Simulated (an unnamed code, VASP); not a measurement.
# TiCo in VASP and in the unnamed code

```
Ti Co
1.0
     2.93854    0.00000    0.00000
     0.00000    2.93854    0.00000
     0.00000    0.00000    2.93854
Ti Co
1 1
Direct
  0.50000 0.50000 0.50000
  0.00000 0.00000 0.00000
```

Alike in both runs: functional PBEsol; k mesh 14 × 14 × 14; occupations gaussian, width 0.1 eV; collinear spin.

The unnamed code relaxed the structure, and its values are those at the end. VASP's run is a single point on that final structure, the one shown.

```csv
,VASP,unnamed code
version,VASP 6.6.1,unnamed code
potentials or method,"VASP PAW PBE potentials, release 64 (Ti_sv, Co)","scalar-relativistic, plane waves, PAW"
plane-wave cutoff (eV),600,420
valence electrons in the cell,21,29
```

The unnamed code gave:

- gap on the k mesh at the Fermi level (eV): none
- pressure (GPa): 0.0
- net moment per atom (μB): 0.32
- size of the moment on the site where the two differ most (μB): 0.68

**Question.** Estimate VASP's values.

**Answer.** gap on the k mesh at the Fermi level (eV): none; pressure (GPa): -0.7; net moment per atom (μB): 0.29; size of the moment on the site where the two differ most (μB): 0.61.

VASP's potentials were made for PBE, not for PBEsol. Site moments also hang on the region over which each program counts them. A gap of «none» marks a metal or a gap that the smearing closes. The functional is the same, so the differences come from potentials, cutoffs and numerics. VASP's potentials hold 21 valence electrons a cell and the unnamed code's 29, so a difference there can come from the potentials and not from the codes.

How long it took:

- unnamed code: 50 s of wall time on 1 thread of an Arm Neoverse V2, started by `dft run input.yaml --threads 1 --pin off --max-ram 2560MiB --backend cpu --events-out ev --progress --plain --runs-dir out`.

Each run was timed once on a host shared with other jobs, which can slow it. The unnamed code's time covers its whole relaxation, of 5 steps. The unnamed code was a development build.
